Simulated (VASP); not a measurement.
# ZnSe: single point with PBE

Crystal: ZnSe.

```
Zn Se
1.0
     0.00000    2.86588    2.86588
     2.86588    0.00000    2.86588
     2.86588    2.86588    0.00000
Zn Se
1 1
Cartesian
  0.0000 0.0000 0.0000
  1.4329 1.4329 1.4329
```

```
Program             : VASP 6.6.1
Task                : single point
Functional          : PBE
Potentials or basis : VASP PAW PBE potentials, release 64 (Zn, Se)
Cutoff              : 500 eV
k mesh              : 8 × 8 × 8
Occupations         : gaussian, width 0.01 eV
Spin                : no spin polarisation
```

* Pressure: 0.2 GPa
* Band gap on the k mesh: 1.16 eV

Levels at points of the mesh, in eV from the valence-band top:
| k point | band 6 | band 7 | band 8 | band 9 | band 10 | band 11 | band 12 | band 13 |
| --- | --- | --- | --- | --- | --- | --- | --- | --- |
| (0.00, 0.00, 0.00) | -6.09 | 0.00 | 0.00 | 0.00 | 1.16 | 5.81 | 5.81 | 5.81 |
| (0.50, 0.00, 0.00) | -5.94 | -5.02 | -0.82 | -0.82 | 2.48 | 6.38 | 6.38 | 8.48 |
| (0.50, 0.50, 0.00) | -5.92 | -4.61 | -2.07 | -2.07 | 3.06 | 3.46 | 10.50 | 11.02 |

It took 34 s on 1 thread of Intel(R) Xeon(R) Processor (Emerald Rapids), on a shared host, peak memory 0.18 GiB.
